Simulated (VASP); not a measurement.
# Co (P6_3/mmc) in VASP: further runs

The runs below take Co through single point, with LDA.

All numbers are computed with VASP 6.6.1; they aren't measurements. Logs are shortened: lines on timing, memory, paths and dates and some standing lists are left out, and cuts for length are marked.

### Step 1. The cell of the first run

The structure is hexagonal, space group P6_3/mmc (No. 194). Conventional cell: a = 2.428 Å, b = 2.428 Å, c = 3.918 Å, α = 90.00°, β = 90.00°, γ = 120.00°. Within 3.2 Å of Co (site symmetry -6m2) lie 12 Co at 2.41 to 2.43 Å.

### Step 2. Single point, LDA, collinear spin, ferromagnetic start

INCAR

```
ALGO = Normal ; EDIFF = 1E-7
ENCUT = 520 ; ISIF = 2
ISMEAR = -1 ; ISPIN = 2
LASPH = T ; LCHARG = T
LELF = T ; LMAXMIX = 4
LORBIT = 11 ; LREAL = F
LVHAR = T ; LWAVE = F
MAGMOM = 1.7 1.7 ; NBANDS = 20
NELM = 150 ; PREC = Accurate
SIGMA = 0.1
```

KPOINTS

```
k-points
0
Gamma
  19 19 11
```

POSCAR

```
Co
1.0
    1.2140627392     -2.1028183479      0.0000000000
    1.2140627392      2.1028183479      0.0000000000
    0.0000000000      0.0000000000      3.9180450861
Co
2
Direct
    0.6666666670      0.3333333330      0.2500000000
    0.3333333330      0.6666666670      0.7500000000
```

Potentials or basis: VASP PAW LDA potentials, release 64 (Co).

Started as:

```
cat potpaw_LDA.64/Co/POTCAR > POTCAR
mpirun -np 1 vasp_std > vasp.out
```

OUTCAR:

```text
EDIFF = 1E-7
   ENCUT = 520
   ISIF = 2
   ISMEAR = -1
   ISPIN = 2
   LASPH = T
   LORBIT = 11
   LREAL = F
   NELM = 150
   PREC = Accurate

 ion  position               nearest neighbor table
   1  0.667  0.333  0.250-   2 2.41   2 2.41   2 2.41   2 2.41   2 2.41   2 2.41
   2  0.333  0.667  0.750-   1 2.41   1 2.41   1 2.41   1 2.41   1 2.41   1 2.41

  LATTYP: Found a hexagonal cell.
 ALAT       =     2.4281254784
 C/A-ratio  =     1.6136089839

  Lattice vectors:

 A1 = (   1.2140627392,  -2.1028183479,   0.0000000000)
 A2 = (   1.2140627392,   2.1028183479,   0.0000000000)
 A3 = (   0.0000000000,   0.0000000000,   3.9180450861)

Analysis of symmetry for initial positions (statically):
=====================================================================
 Subroutine PRICEL returns:
 Original cell was already a primitive cell.

 Routine SETGRP: Setting up the symmetry group for a
 hexagonal supercell.

 Subroutine GETGRP returns: Found 24 space group operations
 (whereof 12 operations were pure point group operations)
 out of a pool of 24 trial point group operations.

The static configuration has the point symmetry D_3d.
 The point group associated with its full space group is D_6h.

Analysis of symmetry for dynamics (positions and initial velocities):
=====================================================================
 Subroutine PRICEL returns:
 Original cell was already a primitive cell.

 Routine SETGRP: Setting up the symmetry group for a
 hexagonal supercell.

 Subroutine GETGRP returns: Found 24 space group operations
 (whereof 12 operations were pure point group operations)
 out of a pool of 24 trial point group operations.

The dynamic configuration has the point symmetry D_3d.
 The point group associated with its full space group is D_6h.

Analysis of structural, dynamic, and magnetic symmetry:
=====================================================================
 Subroutine PRICEL returns:
 Original cell was already a primitive cell.

 Routine SETGRP: Setting up the symmetry group for a
 hexagonal supercell.

 Subroutine GETGRP returns: Found 24 space group operations
 (whereof 12 operations were pure point group operations)
 out of a pool of 24 trial point group operations.

The overall configuration has the point symmetry D_3d.
 The point group associated with its full space group is D_6h.

 Subroutine INISYM returns: Found 24 space group operations
 (whereof 12 operations are pure point group operations),
 and found     1 'primitive' translations

----------------------------------------------------------------------------------------

                                     Primitive cell

  volume of cell :      20.0052

  direct lattice vectors                    reciprocal lattice vectors
     1.214062739 -2.102818348  0.000000000     0.411840331 -0.237776126  0.000000000
     1.214062739  2.102818348  0.000000000     0.411840331  0.237776126  0.000000000
     0.000000000  0.000000000  3.918045086     0.000000000  0.000000000  0.255229324

  length of vectors
     2.428125478  2.428125478  3.918045086     0.475552252  0.475552252  0.255229324

  position of ions in fractional coordinates (direct lattice)
     0.666666667  0.333333333  0.250000000
     0.333333333  0.666666667  0.750000000

  ion indices of the primitive-cell ions
   primitive index   ion index
                 1           1
                 2           2

----------------------------------------------------------------------------------------

 KPOINTS: k-points

Automatic generation of k-mesh.
 Grid dimensions read from file:
 generate k-points for:   19   19   11

 Generating k-lattice:

  Cartesian coordinates                     Fractional coordinates (reciprocal lattice)
     0.021675807 -0.012514533  0.000000000     0.052631579 -0.000000000  0.000000000
     0.021675807  0.012514533  0.000000000    -0.000000000  0.052631579  0.000000000
     0.000000000  0.000000000  0.023202666     0.000000000  0.000000000  0.090909091

  Length of vectors
     0.025029066  0.025029066  0.023202666

  Shift w.r.t. Gamma in fractional coordinates (k-lattice)
     0.000000000  0.000000000  0.000000000

 Subroutine IBZKPT returns following result:
 ===========================================

 Found    240 irreducible k-points:

 Following reciprocal coordinates:
            Coordinates               Weight
  0.000000  0.000000  0.000000      1.000000
  0.052632 -0.000000  0.000000      6.000000
  0.105263 -0.000000  0.000000      6.000000
  0.157895  0.000000  0.000000      6.000000
  0.210526  0.000000  0.000000      6.000000
  0.263158  0.000000  0.000000      6.000000
[... 16 lines left out ...]
  0.263158  0.105263  0.000000     12.000000
  0.315789  0.105263  0.000000     12.000000
 [... further k-points ...]
   k-points           NKPTS =    240   k-points in BZ     NKDIM =    240   number of bands    NBANDS=     20
   number of dos      NEDOS =    301   number of ions     NIONS =      2
   total plane-waves  NPLWV =   9720
   dimension x,y,z NGX =    18 NGY =   18 NGZ =   30
   dimension x,y,z NGXF=    36 NGYF=   36 NGZF=   60
   ions per type =               2
   NGX,Y,Z   is equivalent  to a cutoff of  12.32, 12.32, 12.73 a.u.
   NGXF,Y,Z  is equivalent  to a cutoff of  24.65, 24.65, 25.46 a.u.
 SYSTEM =  unknown system
   PREC   = accura    normal or accurate (medium, high low for compatibility)
   ISTART =      0    job   : 0-new  1-cont  2-samecut
   ICHARG =      2    charge: 1-file 2-atom 10-const
   ISPIN  =      2    spin polarized calculation?
   LNONCOLLINEAR =      F non collinear calculations
   LSORBIT =      F    spin-orbit coupling
   LASPH  =      T    aspherical Exc in radial PAW
   ENCUT  =  520.0 eV  38.22 Ry    6.18 a.u.   4.51  4.51  7.28*2*pi/ulx,y,z
   NELM   =    150;   NELMIN=  2; NELMDL= -5     # of ELM steps
   EDIFF  = 0.1E-06   stopping-criterion for ELM
   LREAL  =      F    real-space projection
   EDIFFG = 0.1E-05   stopping-criterion for IOM
   NSW    =      0    number of steps for IOM
   IBRION =     -1    ionic relax: 0-MD 1-quasi-New 2-CG
   NFREE  =      0    steps in history (QN), initial steepest desc. (CG)
   ISIF   =      2    stress and relaxation
   ISYM   =      2    0-nonsym 1-usesym 2-fastsym
   POTIM  = 0.5000    time-step for ionic-motion
   TEBEG  =    0.0;   TEEND  =   0.0 temperature during run
   PSTRESS=    0.0 pullay stress
   NELECT =      18.0000    total number of electrons
   NUPDOWN=      -1.0000    fix difference up-down
   EMIN   =  10.00;   EMAX   =-10.00  energy-range for DOS
   EFERMI =   0.00;   METHOD = LEGACY
   ISMEAR =    -1;   SIGMA  =   0.10  broadening in eV -4-tet -1-fermi 0-gaus
   EFERMI_NEDOS =   21; number of points for ismear=-14 and -15
   IALGO  =     38    algorithm
   IMIX   =      4    mixing-type and parameters
     AMIX     =   0.40;   BMIX     =  1.00
     AMIX_MAG =   1.60;   BMIX_MAG =  1.00
  volume/ion in A,a.u.               =      10.00        67.50
  Fermi-wavevector in a.u.,A,eV,Ry     =   1.580465  2.986646 33.985581  2.497870
  Thomas-Fermi vector in A             =   2.680688
   LORBIT       =     11    0 simple, 1 ext, 2 COOP (PROOUT), +10 PAW based schemes
   GGA     = CA    functional components
   LHFCALC =     F    Hartree Fock is set to
   AEXX    =    0.0000 exact exchange contribution
   IVDW    =     0    specifies the selected vdW correction
   LEPSILON=     F    determine dielectric tensor
   LRPA    =     F    only Hartree local field effects (RPA)
 spin polarized calculation
  energy-cutoff  :      520.00
  volume of cell :       20.01
 maximum number of plane-waves:       557
 NGX is ok and might be reduce to    18

 number of electron      17.9999992 magnetization       2.8608860

 Free energy of the ion-electron system (eV)
  ---------------------------------------------------
  ext. energy  EPLUGINS =         0.00000000
  ---------------------------------------------------
  free energy    TOTEN  =       -16.28467042 eV

  energy without entropy =      -16.20873910  energy(sigma->0) =      -16.24670476

 E-fermi :  11.1010     XC(G=0): -14.2225

 val. band max:       11.0997139636   @ k =   0.2632   0.0000   0.0000
 cond. band min:      11.1161509972   @ k =   0.2105   0.1579   0.3636
 fundamental gap:      0.0164370336
 Fermi energy:        11.1010372191

 spin component 1

 k-point     1 :       0.0000    0.0000    0.0000
  band No.  band energies     occupation
      1       1.7327      1.00000
      2       5.6767      1.00000
      3       8.5607      1.00000
      4       8.5777      1.00000
      5       8.5777      1.00000
      6       8.9455      1.00000
[... 12 lines left out ...]
     19      38.3968      0.00000
     20      38.3968      0.00000

 k-point     2 :       0.0526   -0.0000    0.0000
  band No.  band energies     occupation
      1       1.8364      1.00000
      2       5.7421      1.00000
      3       8.4102      1.00000
      4       8.6299      1.00000
      5       8.7122      1.00000
      6       8.9189      1.00000
[... 12 lines left out ...]
     19      39.7533      0.00000
     20      40.2177      0.00000

 k-point     3 :       0.1053   -0.0000    0.0000
  band No.  band energies     occupation
      1       2.1429      1.00000
      2       5.9261      1.00000
      3       8.2214      1.00000
      4       8.7831      1.00000
      5       8.8026      1.00000
      6       8.9093      1.00000
[... 12 lines left out ...]
     19      38.6459      0.00000
     20      41.6383      0.00000

 k-point     4 :       0.1579    0.0000    0.0000
  band No.  band energies     occupation
      1       2.6375      1.00000
      2       6.1870      1.00000
      3       8.0152      1.00000
      4       8.4060      1.00000
      5       8.7081      1.00000
      6       9.0265      1.00000
[... 429 lines left out ...]
 k-point    23 :       0.2632    0.1053    0.0000
  band No.  band energies     occupation
      1       5.0770      1.00000
      2       6.6728      1.00000
      3       6.9799      1.00000
      4       7.5995      1.00000
      5       8.4462      1.00000
      6       8.7003      1.00000
[... 12 lines left out ...]
     19      36.4206      0.00000
     20      37.9482      0.00000

 k-point    24 :       0.3158    0.1053    0.0000
  band No.  band energies     occupation
      1       5.7097      1.00000
      2       6.5322      1.00000
      3       6.7262      1.00000
      4       7.7720      1.00000
      5       8.3729      1.00000
      6       8.8245      1.00000
[... 12 lines left out ...]
     19      35.8069      0.00000
     20      37.5624      0.00000

 [... further k-points ...]

 spin component 2

 k-point     1 :       0.0000    0.0000    0.0000
  band No.  band energies     occupation
      1       1.9112      1.00000
      2       6.5073      1.00000
      3       9.8803      1.00000
      4       9.8885      0.99999
      5       9.8885      0.99999
      6      10.2997      0.99967
[... 12 lines left out ...]
     19      38.8099      0.00000
     20      38.8099      0.00000

 k-point     2 :       0.0526   -0.0000    0.0000
  band No.  band energies     occupation
      1       2.0153      1.00000
      2       6.5786      1.00000
      3       9.7052      1.00000
      4       9.9443      0.99999
      5      10.0421      0.99997
      6      10.2677      0.99976
[... 12 lines left out ...]
     19      40.1621      0.00000
     20      40.5775      0.00000

 k-point     3 :       0.1053   -0.0000    0.0000
  band No.  band energies     occupation
      1       2.3235      1.00000
      2       6.7805      1.00000
      3       9.4878      1.00000
      4       9.9901      0.99999
      5      10.1083      0.99995
      6      10.1348      0.99994
[... 12 lines left out ...]
     19      38.7698      0.00000
     20      42.0374      0.00000

 k-point     4 :       0.1579    0.0000    0.0000
  band No.  band energies     occupation
      1       2.8226      1.00000
      2       7.0731      1.00000
      3       9.2428      1.00000
      4       9.3592      1.00000
      5      10.0165      0.99998
      6      10.3697      0.99933
[... 429 lines left out ...]
 k-point    23 :       0.2632    0.1053    0.0000
  band No.  band energies     occupation
      1       5.3774      1.00000
      2       7.7129      1.00000
      3       7.9660      1.00000
      4       8.6237      1.00000
      5       9.7323      1.00000
      6       9.9441      0.99999
[... 12 lines left out ...]
     19      36.8091      0.00000
     20      38.3800      0.00000

 k-point    24 :       0.3158    0.1053    0.0000
  band No.  band energies     occupation
      1       6.1530      1.00000
      2       7.5726      1.00000
      3       7.7261      1.00000
      4       8.6860      1.00000
      5       9.6506      1.00000
      6      10.0783      0.99996
[... 12 lines left out ...]
     19      36.1942      0.00000
     20      38.0038      0.00000

 [... further k-points ...]
[... 5 lines left out ...]
  --------------------------------------------------------------------------------------
  -------------------------------------------------------------------------------------
  Total       -0.1814716     -0.1814716     -0.2189956      0.0000000      0.0000000     -0.0000000
  in kB      -14.5337264    -14.5337264    -17.5389489      0.0000000      0.0000000     -0.0000000
  external PRESSURE =     -15.5354673 kB  Pullay stress =       0.0000000 kB

 VOLUME and BASIS-vectors are now :
 -----------------------------------------------------------------------------
  energy-cutoff  :      520.00
  volume of cell :       20.01
      direct lattice vectors                 reciprocal lattice vectors
     1.214062739 -2.102818348  0.000000000     0.411840331 -0.237776126  0.000000000
     1.214062739  2.102818348  0.000000000     0.411840331  0.237776126  0.000000000
     0.000000000  0.000000000  3.918045086     0.000000000  0.000000000  0.255229324

 POSITION                                       TOTAL-FORCE (eV/Angst)
 -----------------------------------------------------------------------------------
      1.21406     -0.70094      0.97951         0.000000     -0.000000      0.000000
      1.21406      0.70094      2.93853        -0.000000      0.000000      0.000000
 -----------------------------------------------------------------------------------
    total drift:                                0.000000     -0.000000     -0.000000

  FREE ENERGIE OF THE ION-ELECTRON SYSTEM (eV)
  ---------------------------------------------------
  free  energy   TOTEN  =       -16.2846704228 eV

  energy  without entropy=      -16.2087390993  energy(sigma->0) =      -16.24670476

 total charge

# of ion       s       p       d       tot
------------------------------------------
    1        0.523   0.590   7.339   8.452
    2        0.523   0.590   7.339   8.452
--------------------------------------------------
tot          1.046   1.179  14.678  16.904

 magnetization (x)

# of ion       s       p       d       tot
------------------------------------------
    1       -0.013  -0.037   1.474   1.424
    2       -0.013  -0.037   1.474   1.424
--------------------------------------------------
tot         -0.025  -0.075   2.948   2.848
```

It took 88 s on 1 thread of Intel Xeon 8481C, shared host; peak memory 0.24 GiB.

Results:

- Free energy: -16.2847 eV
- Pressure: -1.6 GPa
- Net moment: 2.86 μB per cell
- Site moments: Co +1.42 μB
- Valence electrons inside the program's atomic spheres: Co 8.45

(Continued in part 2 of 2.)
